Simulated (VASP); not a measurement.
Input of a VASP 6.6.1 run:

The input INCAR:

```
SYSTEM = In3SeBr
PREC     = Accurate       ! precision mode
ENCUT    = 500            ! plane-wave cutoff, eV
EDIFF    = 1E-6           ! SCF threshold, eV
ISMEAR   = 0              ! smearing method
SIGMA    = 0.05           ! smearing width, eV
LREAL    = .FALSE.        ! projectors in reciprocal space
LASPH    = .TRUE.         ! aspherical terms in the spheres
NELM     = 120            ! most SCF steps
ALGO     = Normal         ! electronic algorithm
ISIF     = 2              ! what is computed and relaxed
LWAVE    = .FALSE.        ! write WAVECAR
LCHARG   = .FALSE.        ! write CHGCAR
GGA      = PE             ! functional
NBANDS   = 34             ! bands
GGA_COMPAT= .FALSE.
```

KPOINTS

```
Automatic mesh
0
G
  4 4 4
  0 0 0
```

POSCAR

```
In3SeBr
1.0
    5.9958452117      0.0000000000      0.0000000000
    0.0000000000      5.9958452117      0.0000000000
    0.0000000000      0.0000000000      5.9958452117
Br Se In
1 1 3
Direct
    0.0000000000      0.0000000000      0.0000000000
    0.5000000000      0.5000000000      0.5000000000
    0.5000000000      0.5000000000      0.0000000000
    0.5000000000      0.0000000000      0.5000000000
    0.0000000000      0.5000000000      0.5000000000
```

Potentials or basis: VASP PAW PBE potentials, release 64 (Br, Se, In_d).

Launch:

```console
$ cat potpaw_PBE.64/Br/POTCAR potpaw_PBE.64/Se/POTCAR potpaw_PBE.64/In_d/POTCAR > POTCAR
$ mpirun -np 1 vasp_std > vasp.out
```

(1) Estimate the band gap on the k mesh.

(2) What does it give for the pressure?

Answers

(1) zero (bands 26 and 27 overlap by 0.02 eV).

(2) 0.3 GPa.

Caveat: spin-orbit coupling is left out, which moves the levels of the heavy elements.

Time and hardware: the PBE single point behind this (5 atoms in its input) needed 2.6 min (wall time) on one MPI rank of Intel Xeon 8481C. The host was shared with other jobs.
